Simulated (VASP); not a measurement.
# Mg3Cd5O8 (R-3m) in VASP: further runs, part 2 of 2

VASP 6.6.1. The steps go on from the part before.

### 4 Relaxation of cell and atoms, PBEsol

INCAR reads:

```
SYSTEM = Mg3Cd5O8
PREC = Accurate ; ENCUT = 600
EDIFF = 1E-7 ; ISMEAR = 0
SIGMA = 0.1 ; LREAL = .FALSE.
LASPH = .TRUE. ; NELM = 120
ALGO = Normal ; ISIF = 3
LWAVE = .FALSE. ; LCHARG = .FALSE.
GGA = PS ; IBRION = 2
NSW = 100 ; EDIFFG = -0.05
GGA_COMPAT = .FALSE. ; NELMIN = 4
```

KPOINTS reads:

```
regular mesh
0
G
  4 4 4
  0 0 0
```

POSCAR reads:

```
Mg3Cd5O8
1.0
   -4.5182500000      4.5182500000      0.0000000000
   -4.5182500000      0.0000000000      4.5182500000
    0.0000000000      4.5182500000      4.5182500000
Mg Cd O
3 5 8
Direct
    0.0000000000      0.0000000000      0.0000000000
    0.5000000000      0.0000000000      0.0000000000
    0.0000000000      0.5000000000      0.0000000000
    0.0000000000      0.0000000000      0.5000000000
    0.5000000000      0.5000000000      0.0000000000
    0.5000000000      0.0000000000      0.5000000000
    0.0000000000      0.5000000000      0.5000000000
    0.5000000000      0.5000000000      0.5000000000
    0.7500000000      0.7500000000      0.7500000000
    0.2500000000      0.7500000000      0.7500000000
    0.7500000000      0.2500000000      0.7500000000
    0.7500000000      0.7500000000      0.2500000000
    0.2500000000      0.2500000000      0.7500000000
    0.2500000000      0.7500000000      0.2500000000
    0.7500000000      0.2500000000      0.2500000000
    0.2500000000      0.2500000000      0.2500000000
```

Potentials or basis: VASP PAW PBE potentials, release 64 (Mg, Cd, O).

On the command line:

```console
$ cat potpaw_PBE.64/Mg/POTCAR potpaw_PBE.64/Cd/POTCAR potpaw_PBE.64/O/POTCAR > POTCAR
$ mpirun -np 1 vasp_std > vasp.out
```

OUTCAR:

```text
SYSTEM = Mg3Cd5O8
   PREC = Accurate
   ENCUT = 600
   EDIFF = 1E-7
   ISMEAR = 0
   LREAL = .FALSE.
   LASPH = .TRUE.
   NELM = 120
   ISIF = 3
   GGA = PS
   IBRION = 2
   NSW = 100
   EDIFFG = -0.05
   NELMIN = 4

 ion  position               nearest neighbor table
   1  0.000  0.000  0.000-  10 2.26  11 2.26  12 2.26  13 2.26  14 2.26  15 2.26   2 3.19   3 3.19
                             4 3.19   4 3.19   6 3.19   7 3.19   3 3.19   5 3.19   7 3.19   2 3.19
   2  0.500  0.000  0.000-   9 2.26  11 2.26  12 2.26  13 2.26  14 2.26  16 2.26   1 3.19   5 3.19
                             6 3.19   4 3.19   6 3.19   8 3.19   3 3.19   5 3.19   8 3.19   1 3.19
   3  0.000  0.500  0.000-   9 2.26  10 2.26  12 2.26  13 2.26  15 2.26  16 2.26   1 3.19   5 3.19
                             7 3.19   4 3.19   7 3.19   8 3.19   1 3.19   2 3.19   4 3.19   2 3.19
   4  0.000  0.000  0.500-   9 2.26  10 2.26  11 2.26  14 2.26  15 2.26  16 2.26   1 3.19   6 3.19
                             7 3.19   1 3.19   2 3.19   3 3.19   3 3.19   7 3.19   8 3.19   2 3.19
   5  0.500  0.500  0.000-   9 2.26  10 2.26  11 2.26  14 2.26  15 2.26  16 2.26   2 3.19   3 3.19
                             8 3.19   6 3.19   7 3.19   8 3.19   1 3.19   2 3.19   6 3.19   1 3.19
   6  0.500  0.000  0.500-   9 2.26  10 2.26  12 2.26  13 2.26  15 2.26  16 2.26   2 3.19   4 3.19
                             8 3.19   1 3.19   2 3.19   5 3.19   5 3.19   7 3.19   8 3.19   1 3.19
   7  0.000  0.500  0.500-   9 2.26  11 2.26  12 2.26  13 2.26  14 2.26  16 2.26   3 3.19   4 3.19
                             8 3.19   1 3.19   3 3.19   5 3.19   1 3.19   4 3.19   6 3.19   5 3.19
   8  0.500  0.500  0.500-  10 2.26  11 2.26  12 2.26  13 2.26  14 2.26  15 2.26   5 3.19   6 3.19
                             7 3.19   2 3.19   3 3.19   5 3.19   2 3.19   4 3.19   6 3.19   3 3.19
   9  0.750  0.750  0.750-   2 2.26   3 2.26   4 2.26   5 2.26   6 2.26   7 2.26
  10  0.250  0.750  0.750-   1 2.26   3 2.26   4 2.26   5 2.26   6 2.26   8 2.26
  11  0.750  0.250  0.750-   1 2.26   2 2.26   4 2.26   5 2.26   7 2.26   8 2.26
  12  0.750  0.750  0.250-   1 2.26   2 2.26   3 2.26   6 2.26   7 2.26   8 2.26
  13  0.250  0.250  0.750-   1 2.26   2 2.26   3 2.26   6 2.26   7 2.26   8 2.26
  14  0.250  0.750  0.250-   1 2.26   2 2.26   4 2.26   5 2.26   7 2.26   8 2.26
[... 205 lines left out ...]

  energy without entropy =      -77.92875193  energy(sigma->0) =      -77.92895039

 E-fermi :   3.2848     XC(G=0): -11.7802

 val. band max:        3.1184565357   @ k =   0.0000   0.0000   0.0000
 cond. band min:       3.4128189574   @ k =   0.0000   0.0000   0.0000
 fundamental gap:      0.2943624216
 Fermi energy:         3.2848358046

 k-point     1 :       0.0000    0.0000    0.0000
  band No.  band energies     occupation
      1     -14.9823      2.00000
      2     -14.1120      2.00000
      3     -14.1120      2.00000
      4     -14.0038      2.00000
      5     -13.9872      2.00000
      6     -13.9871      2.00000
[... 1261 lines left out ...]
--------------------------------------- Ionic step        8  -------------------------------------------

 number of electron     114.0000006 magnetization

 Free energy of the ion-electron system (eV)
  ---------------------------------------------------
  ext. energy  EPLUGINS =         0.00000000
  ---------------------------------------------------
  free energy    TOTEN  =       -79.07430535 eV

  energy without entropy =      -79.07178266  energy(sigma->0) =      -79.07304401

 E-fermi :   3.0113     XC(G=0): -11.7185

 val. band max:        2.8930888874   @ k =   0.0000   0.0000   0.0000
 cond. band min:       3.0392594694   @ k =   0.0000   0.0000   0.0000
 fundamental gap:      0.1461705819
 Fermi energy:         3.0113062279

 k-point     1 :       0.0000    0.0000    0.0000
  band No.  band energies     occupation
      1     -15.0040      2.00000
      2     -14.0958      2.00000
      3     -14.0958      2.00000
      4     -14.0584      2.00000
      5     -14.0296      2.00000
      6     -14.0296      2.00000
[... 955 lines left out ...]
  FREE ENERGIE OF THE ION-ELECTRON SYSTEM (eV)
  ---------------------------------------------------
  free  energy   TOTEN  =       -79.0743053539 eV

  energy  without entropy=      -79.0717826585  energy(sigma->0) =      -79.07304401

 reached required accuracy - stopping structural energy minimisation
```

OSZICAR:

```text
N       E                     dE             d eps       ncg     rms          rms(c)
DAV:   1     0.108977684373E+04    0.10898E+04   -0.65811E+04  1808   0.188E+03
DAV:   2     0.437933440420E+01   -0.10854E+04   -0.10375E+04  1916   0.465E+02
DAV:   3    -0.886593958956E+02   -0.93039E+02   -0.92127E+02  2000   0.141E+02
DAV:   4    -0.903334147962E+02   -0.16740E+01   -0.16680E+01  1984   0.203E+01
[... 87 lines left out ...]
DAV:   3    -0.790743320452E+02    0.19473E-03   -0.55110E-04  2036   0.195E-01    0.126E-01
DAV:   4    -0.790743077076E+02    0.24338E-04   -0.88514E-05  1948   0.488E-02    0.671E-02
DAV:   5    -0.790743049441E+02    0.27635E-05   -0.14528E-05  1976   0.207E-02    0.743E-03
DAV:   6    -0.790743052922E+02   -0.34810E-06   -0.33729E-06  2040   0.110E-02    0.281E-03
DAV:   7    -0.790743053539E+02   -0.61696E-07   -0.55513E-07  1796   0.382E-03
   8 F= -.79074305E+02 E0= -.79073044E+02  d E =-.551030E-03
```

CONTCAR:

```text
Mg3Cd5O8
   1.00000000000000
    -4.5251420062563419    4.5251420062563419   -0.0000000000000000
    -4.5251420062563419    0.0000000000000000    4.5251420062563419
     0.0332797603662074    4.5584217666225513    4.5584217666225513
  Mg              Cd              O
     3     5     8
Direct
     1.0000000000000000    0.0000000000000000    0.0000000000000000
     0.5000000000000000    0.0000000000000000    0.0000000000000000
     1.0000000000000000    0.5000000000000000    0.0000000000000000
     1.0000000000000000    0.0000000000000000    0.5000000000000000
     0.5000000000000000    0.5000000000000000    0.0000000000000000
     0.5000000000000000    0.0000000000000000    0.5000000000000000
[... 8 lines left out ...]
     0.7724406034756826    0.2500247233088318    0.2275099499066539
     0.2500247233088318    0.2500247233088318    0.2275099499066539

  0.00000000E+00  0.00000000E+00  0.00000000E+00
  0.00000000E+00  0.00000000E+00  0.00000000E+00
  0.00000000E+00  0.00000000E+00  0.00000000E+00
  0.00000000E+00  0.00000000E+00  0.00000000E+00
  0.00000000E+00  0.00000000E+00  0.00000000E+00
  0.00000000E+00  0.00000000E+00  0.00000000E+00
[... 8 lines left out ...]
  0.00000000E+00  0.00000000E+00  0.00000000E+00
  0.00000000E+00  0.00000000E+00  0.00000000E+00
```

Run time: 37 min. Hardware: 1 thread of Oxide Virtual Turin-like, shared host; peak memory 0.51 GiB.

Results:

* Free energy: -79.0743 eV
* Relaxed volume: 11.71 Å³/atom
* Relaxed cell: a = 6.400 Å, b = 6.400 Å, c = 6.447 Å, α = 60.24°, β = 60.24°, γ = 60.00°
* Space group after relaxing (to 0.1 Å): R-3m (No. 166)
* Energy gained by relaxing: 71.6 meV/atom
* Ionic steps: 8
* Pressure after relaxing: 0.1 GPa
* Largest force after relaxing: 0.040 eV/Å
* Band gap on the k mesh: 0.15 eV

Forces in eV/Å, atoms in the order of the input:
```
Mg   0.000  0.000  0.000
Mg   0.000  0.000  0.000
Mg   0.000  0.000  0.000
Cd   0.000  0.000  0.000
Cd   0.000  0.000  0.000
Cd   0.000  0.000  0.000
Cd   0.000  0.000  0.000
Cd   0.000  0.000  0.000
O    0.000  0.009  0.009
O    0.009  0.000  0.009
O    0.009  0.009  0.000
O    0.023  0.023  0.023
O   -0.023 -0.023 -0.023
O   -0.009 -0.009  0.000
O   -0.009  0.000 -0.009
O    0.000 -0.009 -0.009
```

The path:
| step | energy change (eV) | largest force (eV/Å) | pressure (GPa) | volume (Å³) |
| --- | --- | --- | --- | --- |
| 1 | 0.0000 | 2.2155 | 6.47 | 184.48 |
| 2 | -0.8326 | 0.5339 | -5.92 | 197.19 |
| 3 | -0.8367 | 0.6372 | -5.22 | 196.25 |
| 4 | -1.1317 | 0.1279 | -0.76 | 188.69 |
| 5 | -1.1385 | 0.0908 | 0.13 | 187.41 |
| 6 | -1.1429 | 0.0819 | 0.00 | 187.53 |
| 7 | -1.1446 | 0.0726 | -0.13 | 187.66 |
| 8 | -1.1452 | 0.0405 | 0.12 | 187.37 |

Final structure:
```
Mg Cd O
1.0
    -4.52514    4.52514    0.00000
    -4.52514    0.00000    4.52514
     0.03328    4.55842    4.55842
Mg Cd O
3 5 8
Direct
  0.00000 0.00000 0.00000
  0.50000 0.00000 0.00000
  0.00000 0.50000 0.00000
  0.00000 0.00000 0.50000
  0.50000 0.50000 0.00000
  0.50000 0.00000 0.50000
  0.00000 0.50000 0.50000
  0.50000 0.50000 0.50000
  0.74998 0.74998 0.77249
  0.22756 0.74998 0.77249
  0.74998 0.22756 0.77249
  0.75993 0.75993 0.22021
  0.24007 0.24007 0.77979
  0.25002 0.77244 0.22751
  0.77244 0.25002 0.22751
  0.25002 0.25002 0.22751
```

Caveat: semilocal functionals underestimate gaps, and a narrow one can read as zero; the PAW data sets were made with another functional, which shifts forces and pressure a little; the relaxation stopped at a loose force limit of 0.05 eV/Å, so its end isn't a converged minimum.

### 5 Summary

| task | cell | gap on the mesh (eV) | pressure (GPa) | largest force (eV/Å) |
| --- | --- | --- | --- | --- |
| single point | a = 6.390 Å, angles 60.0°, 16 atoms, atomic positions A | 0.29 | 6.5 | 2.22 |
| single point | a = 6.396, b = 6.396, c = 6.428 Å, angles 60.2, 60.2, 60.0°, 16 atoms, atomic positions B | 0.17 | 1.0 | 0.11 |
| relaxation of cell and atoms | relaxed from a = 6.390 Å, angles 60.0°, 16 atoms, atomic positions A | 0.15 | 0.1 | 0.04 |

Alike in all rows: level PBEsol; potentials or basis VASP PAW PBE potentials, release 64 (Mg, Cd, O); no spin polarisation; k mesh 4 × 4 × 4; cutoff (eV) 600; smearing gaussian 0.1 eV.

Caveats: semilocal functionals underestimate gaps, and a narrow one can read as zero; the PAW data sets were made with another functional, which shifts forces and pressure a little; the cell stands under pressure (at least some runs); the relaxation stopped at a loose force limit of 0.05 eV/Å, so its end isn't a converged minimum (at least some runs).

Total energies depend on the potentials used, so only differences within one code and one set of settings carry meaning.
